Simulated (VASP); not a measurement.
A run of VASP 6.6.1 is set up as follows.

POSCAR

```
LiH17O9
1.0
    6.5480580000     -0.0022330000     -0.0004760000
   -0.0022330000      6.5152630000      0.0074370000
   -0.0004760000      0.0074370000      6.4956620000
O H Li
9 17 1
Direct
    0.3467185719     -0.0620001104      0.1507661779
    0.8867916433      0.4254762253      0.6576170137
    0.9149530750      0.5971015005      0.2783080268
    0.3951755223      0.3079478023      0.5138503044
    0.5455617505      0.5017921017     -0.1061280806
    0.2457720246      0.7127620592      0.4997360047
    1.0334727735      0.0943214725      0.4811812044
    0.6330020756      0.8875111509      0.5304464562
    0.9276956384     -0.0640169392      1.1508323058
    0.1996035443     -0.0670231904      0.1370750915
    0.3817609505      0.0657893214      0.0965094001
    0.8717921900      0.4915949709      0.5212030708
    0.9398426631      0.2944498649      0.6024416821
    0.9029734329      0.7287704313      0.1997194358
    0.9686134257      0.5195128269      0.1613842351
    0.2640449128      0.2469889577      0.4829359700
    0.4855748670      0.1883963380      0.5287882944
    0.5384149208      0.6149280521     -0.0021117069
    0.6829539264      0.4909220108     -0.1561081689
    0.3452506863      0.7736665636      0.4073965950
    0.1353204892      0.6659574396      0.4187581939
    1.1094254398     -0.0251788194      0.5007365441
    0.9809009377      0.0597746343      0.3419239432
    0.6881015483      0.8708254936      0.3871739643
    0.7482373757      0.9473288983      0.6015723842
    0.9045546177     -0.0036137885      1.0171646006
    0.3964131205      0.5442872238      0.6737636331
```

INCAR.step1

```
ALGO = Normal
EDIFF = 1E-5
ENCUT = 720
GGA = PE
GGA_COMPAT = F
ISMEAR = -1
LASPH = T
LCHARG = F
LREAL = F
LWAVE = T
NBANDS = 56
NELM = 120
PREC = Accurate
SIGMA = 0.02
```

File INCAR.step2:

```
ALGO = Normal
EDIFF = 1E-6
ENCUT = 720
GGA_COMPAT = F
ISIF = 2
ISMEAR = -1
ISTART = 1
IVDW = 12
LASPH = T
LCHARG = F
LMIXTAU = T
LREAL = F
LWAVE = F
METAGGA = R2SCAN
NBANDS = 56
NELM = 120
PREC = Accurate
SIGMA = 0.02
VDW_A1 = 0.49484001
VDW_A2 = 5.73083694
VDW_S6 = 1.0
VDW_S8 = 0.78981345
```

The input KPOINTS:

```
k-points
0
Gamma
  1 1 1
```

Potentials or basis: VASP PAW PBE potentials, release 64 (O, H, Li_sv).

Command:

```sh
$ cat potpaw_PBE.64/O/POTCAR potpaw_PBE.64/H/POTCAR potpaw_PBE.64/Li_sv/POTCAR > POTCAR
$ cp INCAR.step1 INCAR
$ mpirun -np 1 vasp_gam > vasp.out
$ cp INCAR.step2 INCAR
$ mpirun -np 1 vasp_gam > vasp.out
```

**Question.** Estimate the largest force.

**Answer.** 2.756 eV/Å.

**Question.** Predict the pressure.

**Answer.** 2.2 GPa.

Stress tensor (GPa, compression positive):
```
 2.98  0.23  2.20
 0.23  3.42 -1.50
 2.20 -1.50  0.15
```

Caveat: the k points lie up to 0.97 Å⁻¹ apart, too coarse for converged energies, forces and pressures; the atoms stand as in a frame of molecular dynamics; the PAW data sets were made with another functional, which shifts forces and pressure a little.

Timing: the r2SCAN+D3(BJ) single point behind this (27 atoms in its input) took 3.7 min on one MPI rank of Intel Xeon 8481C. The host was shared, so the time is rough.
